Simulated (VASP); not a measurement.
## LuH2: single point with PBEsol

Crystal: LuH2.

```
CELL_PARAMETERS angstrom
0.00000 2.51650 2.51650
2.51650 0.00000 2.51650
2.51650 2.51650 0.00000
ATOMIC_POSITIONS crystal
Lu 0.99041 0.99416 0.01584
H 0.75380 0.73408 0.77011
H 0.23361 0.26464 0.24850
```

This cell differs from its parent crystal: atoms moved at random.

```yaml
Program: VASP 6.6.1
Task: single point
Functional: PBEsol
Potentials_or_basis: VASP PAW PBE potentials, release 64 (Lu, H)
Cutoff: 520 eV
k_mesh: 9 × 9 × 9
Occupations: fermi-dirac, width 0.05 eV
Spin: no spin polarisation
Dipole_correction: no
Further_INCAR_settings: ALGO = Normal; EDIFF = 1e-06; NBANDS = 20
```

| Item | Value |
| --- | --- |
| Pressure | -3.7 GPa |
| Largest force | 0.327 eV/Å |
| Band gap on the k mesh | zero (an odd number of electrons rules out a gap without spin polarisation) |

Forces on the atoms (eV/Å):
```
Lu   0.005 -0.057  0.138
H    0.064 -0.230  0.003
H   -0.069  0.287 -0.141
```

Stress tensor (GPa, compression positive):
```
-3.70 -0.46  1.71
-0.46 -3.78 -0.43
 1.71 -0.43 -3.71
```

Levels at points of the mesh, in eV from the Fermi level:
| k point | band 9 | band 10 | band 11 | band 12 | band 13 | band 14 | band 15 | band 16 | band 17 | band 18 |
| --- | --- | --- | --- | --- | --- | --- | --- | --- | --- | --- |
| (0.00, 0.00, 0.00) | -4.87 | -4.81 | -4.80 | -4.80 | -0.40 | 1.37 | 1.40 | 1.44 | 4.23 | 4.23 |

Run time: 2.3 min on 1 thread of Intel(R) Xeon(R) 6975P-C (Granite Rapids), with other jobs on the host, peak memory 0.36 GiB.

Caveat: the cell differs from its parent crystal (atoms moved at random); the cell stands under tension; the PAW data sets were made with another functional, which shifts forces and pressure a little; spin-orbit coupling is left out, which moves the levels of the heavy elements; an odd number of electrons without spin polarisation forces a metal; a magnetic or distorted state may lie lower.
